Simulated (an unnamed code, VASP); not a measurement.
## One calculation of Ti2H, two programs

```
Ti H
1.0
     5.40159    0.00000    0.00000
     0.00000    2.73618    2.73093
     0.00000   -2.73618    2.73093
Ti H
4 2
Direct
  0.74827 0.89984 0.39984
  0.25173 0.39984 0.89984
  0.74827 0.39984 0.89984
  0.25173 0.89984 0.39984
  0.50000 0.15062 0.64908
  0.50000 0.64908 0.15062
```

Alike in both runs: functional PBE; k mesh 4 × 4 × 4; occupations gaussian, width 0.1 eV; no spin polarisation.

The unnamed code relaxed the structure, and its values are those at the end. VASP's run is a single point on that final structure, the one shown.

|  | VASP | unnamed code |
| --- | --- | --- |
| version | VASP 6.6.1 | unnamed code |
| potentials or method | VASP PAW PBE potentials, release 64 (Ti_sv, H), cutoff 500 eV | scalar-relativistic, plane waves, PAW |
| valence electrons in the cell | 50 | 50 |

```csv
,VASP,unnamed code,unnamed code less VASP
gap on the k mesh at the Fermi level (eV),none,none,-
pressure (GPa),-0.3,-0.1,+0.15
rms of the force components (eV/Å),0.008,0.004,-0.0044
```

A gap of «none» marks a metal or a gap that the smearing closes. The functional is the same, so the differences come from potentials, cutoffs and numerics.

The k mesh is coarse, so the values compare programs but aren't converged.

Cost of the runs:

|  | unnamed code | VASP |
| --- | --- | --- |
| wall time | 164 s | not given |
| run on | 1 thread | 1 core |
| processor | AMD EPYC (Zen 3) | Intel Xeon Platinum 8124M (Skylake/Cascade Lake) |
| launch command | `dft run input.yaml --threads 1 --pin off --max-ram 2560MiB --backend cpu --events-out ev --progress --plain --runs-dir out` | `mpirun -np 1 vasp_std > vasp.out` |

Each run was timed once on a shared host, so it is rough. The unnamed code's time covers its whole relaxation, of 16 steps. The unnamed code was a development build. These times show the scale of the cost.
